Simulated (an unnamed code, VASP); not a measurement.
# MgRh in VASP and in the unnamed code

```xyz
2
Lattice="3.0992 0.0000 0.0000 0.0000 3.0992 0.0000 0.0000 0.0000 3.0992" Properties=species:S:1:pos:R:3 pbc="T T T"
Mg   -0.1860   -0.1860   -0.1860
Rh    1.7356    1.7356    1.7356
```

Change from the starting cell: shortest bond scaled by 0.76, PAW files.

Alike in both runs: task electric field gradients; functional LDA; k mesh 10 × 10 × 10; occupations fermi-dirac, width 0.05 eV; no spin polarisation.

|  | VASP | unnamed code |
| --- | --- | --- |
| version | VASP 6.6.1 | unnamed code |
| potentials or method | VASP PAW LDA potentials, release 64 (Mg, Rh_pv) | PAW with the unnamed code's default frozen-core files, scalar-relativistic |
| plane-wave cutoff (eV) | 520 | 420 |
| valence electrons in the cell | 17 | 27 |

|  | VASP | unnamed code | unnamed code less VASP |
| --- | --- | --- | --- |
| pressure (GPa) | 14.4 | 14.4 | -0.03 |
| traceless stress, the component that is largest in VASP (GPa) | 17.48 | 17.22 | -0.255 |
| rms of the force components (eV/Å) | 3.916 | 3.858 | -0.0577 |
| size of Vzz on the site where it differs most (V/Å²) | 29.8 | 33.4 | +3.66 |

LDA's correlation is that of Perdew and Zunger in VASP and of Perdew and Wang (1992) in the unnamed code. Atom by atom the forces differ by 0.058 eV/Å (rms over components). VASP's potentials hold 17 valence electrons a cell and the unnamed code's 27, so a difference there can come from the potentials and not from the codes.

Cost of the runs:

- unnamed code: 4.9 s of wall time on 1 thread of an Intel Xeon Platinum 8488C (Sapphire Rapids), started by `dft run input.yaml --threads 1 --pin off --max-ram 2048MiB --backend cpu --events-out ev --progress --plain --runs-dir out`.

Each run was timed once on a host shared with other jobs, which can slow it. A time includes anything else that the run computed. The unnamed code was a development build. These times show the scale of the cost.
